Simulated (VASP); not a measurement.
Set up this calculation in VASP 6.6.1, as the native input.

```
Task                   : single point
Functional             : r2SCAN
Potentials or basis    : VASP PAW PBE potentials, release 64 (C, H)
Cutoff                 : 580 eV
k mesh                 : 8 × 8 × 1
Occupations            : gaussian, width 0.01 eV
Spin                   : no spin polarisation
Dipole correction      : no
Further INCAR settings : ALGO = Normal; EDIFF = 1e-06; NBANDS = 28
```

HC4, a slab with vacuum:

```
CELL_PARAMETERS angstrom
2.52225 0.00000 0.00000
1.26112 2.18433 0.00000
0.00000 0.00000 19.91508
ATOMIC_POSITIONS crystal
C 0.00000 0.00000 0.33337
C 0.33333 0.33333 0.35781
C 0.33333 0.33333 0.43554
C 0.66667 0.66667 0.46128
C 0.66667 0.66667 0.53872
C 0.00000 0.00000 0.56446
C 0.00000 0.00000 0.64219
C 0.33333 0.33333 0.66663
H 0.33333 0.33333 0.71797
H 0.00000 0.00000 0.27802
```

The input as run:

POSCAR

```
HC4
1.0
    2.5222496682      0.0000000000      0.0000000000
    1.2611248341      2.1843322873      0.0000000000
    0.0000000000      0.0000000000     19.9150770000
C H
8 2
Direct
    0.0000000000      0.0000000000      0.3333737095
    0.3333333333      0.3333333333      0.3578130676
    0.3333333333      0.3333333333      0.4355421567
    0.6666666667      0.6666666667      0.4612798637
    0.6666666667      0.6666666667      0.5387201363
    0.0000000000      0.0000000000      0.5644578433
    0.0000000000      0.0000000000      0.6421869324
    0.3333333333      0.3333333333      0.6666262905
    0.3333333333      0.3333333333      0.7179658288
    0.0000000000      0.0000000000      0.2780171142
```

INCAR.step1

```
PREC = Accurate ; ENCUT = 580
ISMEAR = 0 ; SIGMA = 0.01
LREAL = F ; LASPH = T
NELM = 120 ; NBANDS = 28
GGA = PE ; ALGO = Normal
EDIFF = 1E-5 ; LWAVE = T
LCHARG = F ; GGA_COMPAT = F
NELMDL = -8
```

INCAR.step2

```
PREC = Accurate ; ENCUT = 580
EDIFF = 1E-6 ; ISMEAR = 0
SIGMA = 0.01 ; LREAL = F
LASPH = T ; NELM = 120
ALGO = Normal ; ISIF = 2
LWAVE = F ; LCHARG = T
METAGGA = R2SCAN ; LMIXTAU = T
LELF = T ; LVHAR = T
NBANDS = 28 ; ISTART = 1
GGA_COMPAT = F
```

KPOINTS

```
Automatic mesh
0
Gamma
  8 8 1
```

Potentials or basis: VASP PAW PBE potentials, release 64 (C, H).

The run is started by

```sh
$ cat potpaw_PBE.64/C/POTCAR potpaw_PBE.64/H/POTCAR > POTCAR
$ cp INCAR.step1 INCAR
$ mpirun -np 1 vasp_std > vasp.out
$ cp INCAR.step2 INCAR
$ mpirun -np 1 vasp_std > vasp.out
```

Results of the run:

```
Largest force          : 3.142 eV/Å
Band gap on the k mesh : 3.20 eV
```

Caveat: there is no dipole correction, which matters where the two faces differ; the PAW data sets were made with another functional, which shifts forces and pressure a little.

Wall time 4.9 min on 1 thread of Intel(R) Xeon(R) Processor (Emerald Rapids), on a shared host, peak memory 0.26 GiB.
